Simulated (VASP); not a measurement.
# Si (I4/mmm) in VASP: further runs

The runs below take Si through relaxation of cell and atoms, single point, with LDA.

Program: VASP 6.6.1. These are calculated values, not measurements. Logs are shortened: lines on timing, memory, paths and dates and some standing lists are left out, and cuts for length are marked.

**1. The cell of the first run**

The structure is tetragonal, space group I4/mmm (No. 139). The conventional cell has a = 6.651 Å, b = 6.651 Å, c = 3.845 Å, α = 90.00°, β = 90.00°, γ = 90.00°. Si (site symmetry m2m) has 4 Si at 2.34 to 2.38 Å within 3.1 Å.

**2. Relaxation of cell and atoms, LDA**

File INCAR:

```
SYSTEM = Si
ALGO = Normal
EDIFF = 1E-7
EDIFFG = -0.005
ENCUT = 600
IBRION = 2
ISIF = 3
ISMEAR = 0
LASPH = .True.
LCHARG = .False.
LREAL = .False.
LWAVE = .False.
NELM = 60
NSW = 100
PREC = Accurate
SIGMA = 0.01
```

File KPOINTS:

```
k-points
0
Gamma
  10 10 10
  0 0 0
```

File POSCAR:

```
Si
1.0
   -3.3254442900      3.3254442900      1.9223856600
    3.3254442900     -3.3254442900      1.9223856600
    3.3254442900      3.3254442900     -1.9223856600
Si
4
Direct
    0.1788010600      0.1788010600      0.3576021200
    0.8211989400      0.8211989400      0.6423978800
    0.1788010600      0.8211989400      0.0000000000
    0.8211989400      0.1788010600      0.0000000000
```

Potentials or basis: VASP PAW LDA potentials, release 64 (Si).

Command:

```bash
$ cat potpaw_LDA.64/Si/POTCAR > POTCAR
$ mpirun -np 1 vasp_std > vasp.out
```

OUTCAR:

```text
SYSTEM = Si
   EDIFF = 1E-7
   EDIFFG = -0.005
   ENCUT = 600
   IBRION = 2
   ISIF = 3
   ISMEAR = 0
   LASPH = .True.
   LREAL = .False.
   NELM = 60
   NSW = 100
   PREC = Accurate

 ion  position               nearest neighbor table
   1  0.179  0.179  0.358-   2 2.34   2 2.34   3 2.38   4 2.38
   2  0.821  0.821  0.642-   1 2.34   1 2.34   4 2.38   3 2.38
   3  0.179  0.821  0.000-   4 2.34   4 2.34   2 2.38   1 2.38
   4  0.821  0.179  0.000-   3 2.34   3 2.34   2 2.38   1 2.38

  LATTYP: Found a body centered tetragonal cell.
 ALAT       =     6.6508885800
 C/A-ratio  =     0.5780838566

  Lattice vectors:

 A1 = (  -3.3254442900,   3.3254442900,   1.9223856600)
 A2 = (   3.3254442900,  -3.3254442900,   1.9223856600)
 A3 = (   3.3254442900,   3.3254442900,  -1.9223856600)

Analysis of symmetry for initial positions (statically):
=====================================================================
 Subroutine PRICEL returns:
 Original cell was already a primitive cell.

 Routine SETGRP: Setting up the symmetry group for a
 body centered tetragonal supercell.

 Subroutine GETGRP returns: Found 16 space group operations
 (whereof 16 operations were pure point group operations)
 out of a pool of 16 trial point group operations.

The static configuration has the point symmetry D_4h.

Analysis of symmetry for dynamics (positions and initial velocities):
=====================================================================
 Subroutine PRICEL returns:
 Original cell was already a primitive cell.

 Routine SETGRP: Setting up the symmetry group for a
 body centered tetragonal supercell.

 Subroutine GETGRP returns: Found 16 space group operations
 (whereof 16 operations were pure point group operations)
 out of a pool of 16 trial point group operations.

The dynamic configuration has the point symmetry D_4h.

 Subroutine INISYM returns: Found 16 space group operations
 (whereof 16 operations are pure point group operations),
 and found     1 'primitive' translations

----------------------------------------------------------------------------------------

                                     Primitive cell

  volume of cell :      85.0354

  direct lattice vectors                    reciprocal lattice vectors
    -3.325444290  3.325444290  1.922385660     0.000000000  0.150355849  0.260093492
     3.325444290 -3.325444290  1.922385660     0.150355849  0.000000000  0.260093492
     3.325444290  3.325444290 -1.922385660     0.150355849  0.150355849  0.000000000

  length of vectors
     5.080622607  5.080622607  5.080622607     0.300425542  0.300425542  0.212635281

[... 109 lines left out ...]
   GGA     = CA    functional components
   LHFCALC =     F    Hartree Fock is set to
   AEXX    =    0.0000 exact exchange contribution
   IVDW    =     0    specifies the selected vdW correction
   LEPSILON=     F    determine dielectric tensor
   LRPA    =     F    only Hartree local field effects (RPA)
 conjugate gradient relaxation of ions
 non-spin polarized calculation
 Gauss-broadening in eV      SIGMA  =   0.01
  energy-cutoff  :      600.00
  volume of cell :       85.04
 maximum number of plane-waves:      2876
 NGX is ok and might be reduce to    42

--------------------------------------- Ionic step        1  -------------------------------------------

 number of electron      16.0000001 magnetization

 Free energy of the ion-electron system (eV)
  ---------------------------------------------------
  ext. energy  EPLUGINS =         0.00000000
  ---------------------------------------------------
  free energy    TOTEN  =       -23.37229589 eV

  energy without entropy =      -23.37229589  energy(sigma->0) =      -23.37229589

------------------------ aborting loop because EDIFF is reached ----------------------------------------

  FORCE on cell =-STRESS in cart. coord.  units (eV):
  Direction    XX          YY          ZZ          XY          YZ          ZX
  --------------------------------------------------------------------------------------
  -------------------------------------------------------------------------------------
  Total       -0.9131445     -0.9131445     -1.0456118      0.0000000      0.0000000     -0.0000000
  in kB      -17.2048232    -17.2048232    -19.7006782      0.0000000      0.0000000     -0.0000000
  external PRESSURE =     -18.0367749 kB  Pullay stress =       0.0000000 kB
[... 215 lines left out ...]
--------------------------------------- Ionic step        7  -------------------------------------------

 number of electron      16.0000000 magnetization

 Free energy of the ion-electron system (eV)
  ---------------------------------------------------
  ext. energy  EPLUGINS =         0.00000000
  ---------------------------------------------------
  free energy    TOTEN  =       -23.38251509 eV

  energy without entropy =      -23.38251509  energy(sigma->0) =      -23.38251509

 E-fermi :   5.6441     XC(G=0):  -9.3831

 val. band max:        5.5888924787   @ k =   0.5000   0.5000   0.5000
 cond. band min:       5.7900177952   @ k =  -0.1000  -0.2000   0.1000
 fundamental gap:      0.2011253165
 Fermi energy:         5.6440777260

 k-point     1 :       0.0000    0.0000    0.0000
  band No.  band energies     occupation
      1      -6.5963      2.00000
      2      -2.2856      2.00000
      3      -0.0412      2.00000
      4      -0.0412      2.00000
      5       1.7366      2.00000
      6       4.0858      2.00000
      7       4.0858      2.00000
      8       5.0191      2.00000
      9       6.9625      0.00000
     10       7.1469      0.00000
     11       7.1469      0.00000
     12       7.8463      0.00000
[... 331 lines left out ...]
 k-point    24 :       0.4000    0.3000   -0.0000
  band No.  band energies     occupation
      1      -4.8824      2.00000
      2      -3.6871      2.00000
      3      -1.5822      2.00000
      4       0.4974      2.00000
      5       1.2862      2.00000
      6       2.5327      2.00000
      7       3.5205      2.00000
      8       4.1904      2.00000
      9       6.9060      0.00000
     10       7.2932      0.00000
     11       8.5590      0.00000
     12       9.3375      0.00000

 [... further k-points ...]

------------------------ aborting loop because EDIFF is reached ----------------------------------------

  FORCE on cell =-STRESS in cart. coord.  units (eV):
  Direction    XX          YY          ZZ          XY          YZ          ZX
  --------------------------------------------------------------------------------------
  -------------------------------------------------------------------------------------
  Total       -0.0101653     -0.0101653     -0.0035983      0.0000000      0.0000000      0.0000000
  in kB       -0.1955721     -0.1955721     -0.0692291      0.0000000      0.0000000      0.0000000
  external PRESSURE =      -0.1534578 kB  Pullay stress =       0.0000000 kB
[... 19 lines left out ...]
  FREE ENERGIE OF THE ION-ELECTRON SYSTEM (eV)
  ---------------------------------------------------
  free  energy   TOTEN  =       -23.3825150924 eV

  energy  without entropy=      -23.3825150924  energy(sigma->0) =      -23.38251509

 reached required accuracy - stopping structural energy minimisation
```

Wall time 7 min (1 thread of Intel Xeon 8481C, shared host); peak memory 0.27 GiB.

Results:

* Free energy: -23.3825 eV
* Relaxed volume: 20.82 Å³/atom
* Relaxed cell: a = 5.046 Å, b = 5.046 Å, c = 5.046 Å, α = 98.22°, β = 98.22°, γ = 135.57°
* Space group after relaxing (to 0.1 Å): I4/mmm (No. 139)
* Energy gained by relaxing: 2.6 meV/atom
* Ionic steps: 7
* Pressure after relaxing: 0.0 GPa
* Band gap on the k mesh: 0.20 eV (least direct gap 0.28 eV)

The path:
| step | energy change (eV) | largest force (eV/Å) | pressure (GPa) | volume (Å³) |
| --- | --- | --- | --- | --- |
| 1 | 0.0000 | 0.0213 | -1.80 | 85.04 |
| 2 | -0.0057 | 0.0412 | 1.28 | 82.12 |
| 3 | -0.0102 | 0.0158 | 0.00 | 83.27 |
| 4 | -0.0102 | 0.0166 | 0.03 | 83.23 |
| 5 | -0.0102 | 0.0086 | 0.04 | 83.23 |
| 6 | -0.0102 | 0.0022 | 0.04 | 83.23 |
| 7 | -0.0102 | 0.0004 | -0.02 | 83.28 |

Final structure:
```cif
data_structure
_symmetry_space_group_name_H-M 'P 1'
_symmetry_Int_Tables_number 1
_cell_length_a 5.0463
_cell_length_b 5.0463
_cell_length_c 5.0463
_cell_angle_alpha 98.217
_cell_angle_beta 98.217
_cell_angle_gamma 135.573
_cell_volume 83.28
loop_
_atom_site_label
_atom_site_type_symbol
_atom_site_fract_x
_atom_site_fract_y
_atom_site_fract_z
_atom_site_occupancy
Si1 Si 0.17879 0.17879 0.35758 1
Si2 Si 0.82121 0.82121 0.64242 1
Si3 Si 0.17879 0.82121 0.00000 1
Si4 Si 0.82121 0.17879 0.00000 1
```

Levels at points of the mesh, in eV from the valence-band top:
| k point | band 4 | band 5 | band 6 | band 7 | band 8 | band 9 | band 10 | band 11 | band 12 |
| --- | --- | --- | --- | --- | --- | --- | --- | --- | --- |
| (0.00, 0.00, 0.00) | -5.63 | -3.85 | -1.50 | -1.50 | -0.57 | 1.37 | 1.56 | 1.56 | 2.26 |
| (0.50, 0.00, 0.00) | -6.19 | -4.45 | -3.59 | -2.43 | -1.45 | 0.72 | 2.32 | 2.92 | 3.44 |
| (0.50, 0.50, 0.00) | -4.98 | -2.91 | -2.03 | -1.96 | -1.64 | 1.55 | 1.84 | 1.87 | 3.96 |
| (0.50, 0.50, 0.50) | -5.16 | -2.98 | -0.22 | 0.00 | 0.00 | 0.28 | 3.32 | 3.47 | 4.00 |

A k mesh can miss the band edges.

**3. Single point, LDA**

File INCAR:

```
SYSTEM = Si
ALGO = Normal
EDIFF = 1E-6
ENCUT = 500
GGA = CA
GGA_COMPAT = .FALSE.
ISIF = 2
ISMEAR = 0
LASPH = .TRUE.
LCHARG = .TRUE.
LELF = .TRUE.
LREAL = .FALSE.
LVHAR = .TRUE.
LWAVE = .FALSE.
NBANDS = 26
NELM = 120
PREC = Accurate
SIGMA = 0.03
```

File KPOINTS:

```
k-points
0
G
  10 6 6
  0 0 0
```

File POSCAR:

```
Si
1.0
    0.0000000000      0.0000000000     -3.8167298959
    0.0000000000     -6.6025437166      0.0000000000
   -6.6025437166      0.0000000000      0.0000000000
Si
8
Direct
    0.5000000000      0.3211566701      0.3211566701
    0.0000000000      0.8211566701      0.8211566701
    1.0000000000      0.1788433299      0.1788433299
    0.5000000000      0.6788433299      0.6788433299
    0.0000000000      0.8211566701      0.1788433299
    0.5000000000      0.3211566701      0.6788433299
    0.0000000000      0.1788433299      0.8211566701
    0.5000000000      0.6788433299      0.3211566701
```

Potentials or basis: VASP PAW LDA potentials, release 64 (Si).

Command:

```bash
$ cat potpaw_LDA.64/Si/POTCAR > POTCAR
$ mpirun -np 1 vasp_std > vasp.out
```

OUTCAR:

```text
SYSTEM = Si
   EDIFF = 1E-6
   ENCUT = 500
   GGA = CA
   ISIF = 2
   ISMEAR = 0
   LASPH = .TRUE.
   LREAL = .FALSE.
   NELM = 120
   PREC = Accurate

 ion  position               nearest neighbor table
   1  0.500  0.321  0.321-   3 2.33   3 2.33   8 2.36   6 2.36
   2  0.000  0.821  0.821-   4 2.33   4 2.33   7 2.36   5 2.36
   3  0.000  0.179  0.179-   1 2.33   1 2.33   7 2.36   5 2.36
   4  0.500  0.679  0.679-   2 2.33   2 2.33   8 2.36   6 2.36
   5  0.000  0.821  0.179-   8 2.33   8 2.33   2 2.36   3 2.36
   6  0.500  0.321  0.679-   7 2.33   7 2.33   1 2.36   4 2.36
   7  0.000  0.179  0.821-   6 2.33   6 2.33   2 2.36   3 2.36
   8  0.500  0.679  0.321-   5 2.33   5 2.33   1 2.36   4 2.36

  LATTYP: Found a simple tetragonal cell.
 ALAT       =     6.6025437166
 C/A-ratio  =     0.5780696137

  Lattice vectors:

 A1 = (   0.0000000000,  -6.6025437166,   0.0000000000)
 A2 = (  -6.6025437166,   0.0000000000,   0.0000000000)
 A3 = (   0.0000000000,   0.0000000000,  -3.8167298959)

Analysis of symmetry for initial positions (statically):
=====================================================================
 Subroutine PRICEL returns following result:

  LATTYP: Found a body centered tetragonal cell.
 ALAT       =     6.6025437166
 C/A-ratio  =     0.5780696137

  Lattice vectors:

 A1 = (  -3.3012718583,  -3.3012718583,   1.9083649479)
 A2 = (   3.3012718583,   3.3012718583,   1.9083649479)
 A3 = (  -3.3012718583,   3.3012718583,  -1.9083649479)

   2 primitive cells build up your supercell.

 Routine SETGRP: Setting up the symmetry group for a
 simple tetragonal supercell.

 Subroutine GETGRP returns: Found 16 space group operations
 (whereof 16 operations were pure point group operations)
 out of a pool of 16 trial point group operations.

The static configuration has the point symmetry D_4h.

Analysis of symmetry for dynamics (positions and initial velocities):
=====================================================================
 Subroutine PRICEL returns following result:

  LATTYP: Found a body centered tetragonal cell.
 ALAT       =     6.6025437166
 C/A-ratio  =     0.5780696137

  Lattice vectors:

 A1 = (  -3.3012718583,  -3.3012718583,   1.9083649479)
 A2 = (   3.3012718583,   3.3012718583,   1.9083649479)
 A3 = (  -3.3012718583,   3.3012718583,  -1.9083649479)

   2 primitive cells build up your supercell.

 Routine SETGRP: Setting up the symmetry group for a
 simple tetragonal supercell.

 Subroutine GETGRP returns: Found 16 space group operations
 (whereof 16 operations were pure point group operations)
 out of a pool of 16 trial point group operations.

The dynamic configuration has the point symmetry D_4h.

 Subroutine INISYM returns: Found 16 space group operations
 (whereof 16 operations are pure point group operations),
 and found     2 'primitive' translations

[... 41 lines left out ...]

  Length of vectors
     0.026200439  0.025242796  0.025242796

  Shift w.r.t. Gamma in fractional coordinates (k-lattice)
     0.000000000  0.000000000  0.000000000

 Subroutine IBZKPT returns following result:
 ===========================================

 Found     60 irreducible k-points:

 Following reciprocal coordinates:
            Coordinates               Weight
  0.000000  0.000000  0.000000      1.000000
  0.100000  0.000000  0.000000      2.000000
  0.200000  0.000000  0.000000      2.000000
  0.300000  0.000000  0.000000      2.000000
  0.400000  0.000000  0.000000      2.000000
  0.500000  0.000000  0.000000      1.000000
[... 16 lines left out ...]
  0.400000  0.500000  0.000000      4.000000
  0.500000  0.500000  0.000000      2.000000
 [... further k-points ...]
   k-points           NKPTS =     60   k-points in BZ     NKDIM =     60   number of bands    NBANDS=     26
   number of dos      NEDOS =    301   number of ions     NIONS =      8
   total plane-waves  NPLWV =  64512
   dimension x,y,z NGX =    28 NGY =   48 NGZ =   48
   dimension x,y,z NGXF=    56 NGYF=   96 NGZF=   96
   ions per type =               8
   NGX,Y,Z   is equivalent  to a cutoff of  12.20, 12.09, 12.09 a.u.
   NGXF,Y,Z  is equivalent  to a cutoff of  24.39, 24.17, 24.17 a.u.
 SYSTEM =  Si
   PREC   = accura    normal or accurate (medium, high low for compatibility)
   ISTART =      0    job   : 0-new  1-cont  2-samecut
   ICHARG =      2    charge: 1-file 2-atom 10-const
   ISPIN  =      1    spin polarized calculation?
   LNONCOLLINEAR =      F non collinear calculations
   LSORBIT =      F    spin-orbit coupling
   LASPH  =      T    aspherical Exc in radial PAW
   ENCUT  =  500.0 eV  36.75 Ry    6.06 a.u.   6.96 12.04 12.04*2*pi/ulx,y,z
   NELM   =    120;   NELMIN=  2; NELMDL= -5     # of ELM steps
   EDIFF  = 0.1E-05   stopping-criterion for ELM
   LREAL  =      F    real-space projection
[... 7 lines left out ...]
   TEBEG  =    0.0;   TEEND  =   0.0 temperature during run
   PSTRESS=    0.0 pullay stress
   NELECT =      32.0000    total number of electrons
   NUPDOWN=      -1.0000    fix difference up-down
   EMIN   =  10.00;   EMAX   =-10.00  energy-range for DOS
   EFERMI =   0.00;   METHOD = LEGACY
   ISMEAR =     0;   SIGMA  =   0.03  broadening in eV -4-tet -1-fermi 0-gaus
   EFERMI_NEDOS =   21; number of points for ismear=-14 and -15
   IALGO  =     38    algorithm
   IMIX   =      4    mixing-type and parameters
     AMIX     =   0.40;   BMIX     =  1.00
     AMIX_MAG =   1.60;   BMIX_MAG =  1.00
  volume/ion in A,a.u.               =      20.80       140.35
  Fermi-wavevector in a.u.,A,eV,Ry     =   0.944975  1.785743 12.149691  0.892977
  Thomas-Fermi vector in A             =   2.072831
   LORBIT       =      0    0 simple, 1 ext, 2 COOP (PROOUT), +10 PAW based schemes
   GGA     = CA    functional components
   LHFCALC =     F    Hartree Fock is set to
   AEXX    =    0.0000 exact exchange contribution
   IVDW    =     0    specifies the selected vdW correction
   LEPSILON=     F    determine dielectric tensor
   LRPA    =     F    only Hartree local field effects (RPA)
 non-spin polarized calculation
 Gauss-broadening in eV      SIGMA  =   0.03
  energy-cutoff  :      500.00
  volume of cell :      166.38
 maximum number of plane-waves:      4250
 NGX is ok and might be reduce to    28

 number of electron      31.9999998 magnetization

 Free energy of the ion-electron system (eV)
  ---------------------------------------------------
  ext. energy  EPLUGINS =         0.00000000
  ---------------------------------------------------
  free energy    TOTEN  =       -46.76387734 eV

  energy without entropy =      -46.76386200  energy(sigma->0) =      -46.76386967

 E-fermi :   5.6512     XC(G=0):  -9.3870

 val. band max:        5.6037327383   @ k =   0.0000   0.0000   0.0000
 cond. band min:       5.6987273628   @ k =   0.3000   0.0000   0.0000
 fundamental gap:      0.0949946245
 Fermi energy:         5.6512297696

 k-point     1 :       0.0000    0.0000    0.0000
  band No.  band energies     occupation
      1      -6.5925      2.00000
      2      -4.3398      2.00000
      3      -4.3398      2.00000
      4      -3.6649      2.00000
      5      -2.2739      2.00000
      6      -0.0307      2.00000
[... 685 lines left out ...]
     25       9.7782      0.00000
     26       9.7782      0.00000

 [... further k-points ...]

------------------------ aborting loop because EDIFF is reached ----------------------------------------

  FORCE on cell =-STRESS in cart. coord.  units (eV):
  Direction    XX          YY          ZZ          XY          YZ          ZX
  --------------------------------------------------------------------------------------
  -------------------------------------------------------------------------------------
  Total        0.0879286      0.0879286     -0.0088544      0.0000000      0.0000000     -0.0000000
  in kB        0.8466948      0.8466948     -0.0852621      0.0000000      0.0000000     -0.0000000
  external PRESSURE =       0.5360425 kB  Pullay stress =       0.0000000 kB

 VOLUME and BASIS-vectors are now :
 -----------------------------------------------------------------------------
  energy-cutoff  :      500.00
  volume of cell :      166.38
      direct lattice vectors                 reciprocal lattice vectors
     0.000000000  0.000000000 -3.816729896     0.000000000  0.000000000 -0.262004393
     0.000000000 -6.602543717  0.000000000     0.000000000 -0.151456778  0.000000000
    -6.602543717  0.000000000  0.000000000    -0.151456778  0.000000000  0.000000000

 POSITION                                       TOTAL-FORCE (eV/Angst)
 -----------------------------------------------------------------------------------
     -2.12045     -2.12045     -1.90836        -0.001311     -0.001311      0.000000
     -5.42172     -5.42172      0.00000        -0.001311     -0.001311     -0.000000
     -1.18082     -1.18082      0.00000         0.001311      0.001311      0.000000
     -4.48209     -4.48209     -1.90836         0.001311      0.001311      0.000000
     -1.18082     -5.42172      0.00000         0.001311     -0.001311      0.000000
     -4.48209     -2.12045     -1.90836         0.001311     -0.001311      0.000000
     -5.42172     -1.18082      0.00000        -0.001311      0.001311     -0.000000
     -2.12045     -4.48209     -1.90836        -0.001311      0.001311     -0.000000
 -----------------------------------------------------------------------------------
    total drift:                               -0.000000      0.000000      0.000000

  FREE ENERGIE OF THE ION-ELECTRON SYSTEM (eV)
  ---------------------------------------------------
  free  energy   TOTEN  =       -46.7638773364 eV

  energy  without entropy=      -46.7638620007  energy(sigma->0) =      -46.76386967
```

It took 3.6 min on 1 thread of Oxide Virtual Turin-like, shared host; peak memory 0.26 GiB.

What came out:

```yaml
Free_energy: -46.7639 eV
Pressure: 0.1 GPa
Band_gap_on_the_k_mesh: 0.10 eV
```

(Part 1 of 2 ends here.)
